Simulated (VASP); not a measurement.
Input of a VASP 6.6.1 run:

Contents of INCAR:

```
SYSTEM = SnTeSe
PREC = Accurate
ENCUT = 520
EDIFF = 1E-7
ISMEAR = -1
SIGMA = 0.02
LREAL = .FALSE.
LASPH = .TRUE.
NELM = 80
ALGO = Normal
ISIF = 2
LWAVE = .FALSE.
LCHARG = .TRUE.
LDIPOL = .TRUE.
IDIPOL = 3
DIPOL = 0.5 0.5 0.297
GGA = PE
LELF = .TRUE.
LVHAR = .TRUE.
LVACPOTAV = .TRUE.
NBANDS = 20
```

The input KPOINTS:

```
regular mesh
0
G
  12 12 1
  0 0 0
```

File POSCAR:

```
SnTeSe
1.0
    3.9915429377      0.0000000000      0.0000000000
   -1.9957714689      3.4567775843      0.0000000000
    0.0000000000      0.0000000000     30.3372957568
Sn Se Te
1 1 1
Direct
    0.0000000000      0.0000000000      0.2992540724
    0.3333333333      0.6666666667      0.3499058186
    0.6666666667      0.3333333333      0.2408337398
```

Potentials or basis: VASP PAW PBE potentials, release 64 (Sn_d, Se, Te).

Command:

```bash
$ cat potpaw_PBE.64/Sn_d/POTCAR potpaw_PBE.64/Se/POTCAR potpaw_PBE.64/Te/POTCAR > POTCAR
$ mpirun -np 1 vasp_std > vasp.out
```

(1) What does it give for the work function of the upper face?

(2) Estimate the band gap on the k mesh.

(3) What does it give for the work function of the lower face?

(4) Predict the largest force.

## Answers

(1) 5.51 eV.

(2) zero (bands 13 and 14 overlap by 0.03 eV).

(3) 5.11 eV.

(4) 0.398 eV/Å.

Caveat: spin-orbit coupling is left out, which moves the levels of the heavy elements.

Cost: the PBE single point behind this (3 atoms in its input) took 7.2 min on one MPI rank of Intel Xeon Platinum 8488C (Sapphire Rapids). The host was shared with other jobs, which can slow a run.
